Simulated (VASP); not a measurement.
Here is a VASP 6.6.1 calculation.

The input POSCAR:

```
Ga4SbP3
1.0
    1.9873999160      1.1474258765     13.0127763402
   -1.9873999160      1.1474258765     13.0127763402
    0.0000000000     -2.2948517530     13.0127763402
P Sb Ga
3 1 4
Direct
    0.0036577686      0.0036577686      0.0036577686
    0.7499579055      0.7499579055      0.7499579055
    0.4962905358      0.4962905358      0.4962905358
    0.2495430165      0.2495430165      0.2495430165
    0.6893154056      0.6893154056      0.6893154056
    0.4356494488      0.4356494488      0.4356494488
    0.1819911833      0.1819911833      0.1819911833
    0.9435947360      0.9435947360      0.9435947360
```

Contents of INCAR.step1:

```
  PREC = Accurate
  ENCUT = 630
  ISMEAR = -1
  SIGMA = 0.02
  LREAL = False
  LASPH = True
  NELM = 120
  NBANDS = 46
  GGA = PE
  ALGO = Normal
  EDIFF = 1E-5
  LWAVE = True
  LCHARG = False
  GGA_COMPAT = False
  KPAR = 8
```

Contents of INCAR.step2:

```
  PREC = Accurate
  ENCUT = 630
  EDIFF = 1E-6
  ISMEAR = -1
  SIGMA = 0.02
  LREAL = False
  LASPH = True
  NELM = 120
  ALGO = Normal
  ISIF = 2
  LWAVE = False
  LCHARG = False
  METAGGA = R2SCAN
  LMIXTAU = True
  NBANDS = 46
  ISTART = 1
  GGA_COMPAT = False
  KPAR = 8
```

The input KPOINTS:

```
Automatic mesh
0
Gamma
  6 6 6
```

Potentials or basis: VASP PAW PBE potentials, release 64 (P, Sb, Ga_d).

Run with:

```sh
$ cat potpaw_PBE.64/P/POTCAR potpaw_PBE.64/Sb/POTCAR potpaw_PBE.64/Ga_d/POTCAR > POTCAR
$ cp INCAR.step1 INCAR
$ mpirun -np 8 vasp_std > vasp.out
$ cp INCAR.step2 INCAR
$ mpirun -np 8 vasp_std > vasp.out
```

**Question.** What does it give for the largest force?

**Answer.** 0.017 eV/Å.

**Question.** Estimate the band gap on the k mesh.

**Answer.** 0.16 eV.

**Question.** Predict the pressure.

**Answer.** 0.0 GPa.

Forces in eV/Å, atoms in the order of the input:
```
P    0.000  0.000 -0.001
P    0.000  0.000 -0.003
P    0.000  0.000 -0.003
Sb   0.000  0.000 -0.001
Ga   0.000  0.000 -0.008
Ga   0.000  0.000  0.012
Ga   0.000  0.000 -0.012
Ga   0.000  0.000  0.017
```

Caveat: semilocal functionals underestimate gaps, and a narrow one can read as zero; the PAW data sets were made with another functional, which shifts forces and pressure a little; spin-orbit coupling is left out, which moves the levels of the heavy elements. A k mesh can miss the band edges.

The r2SCAN single point behind this (8 atoms in its input) took 52 min of wall time on 8 MPI ranks of Intel Xeon Platinum 8375C (Ice Lake). The host was shared with other jobs.
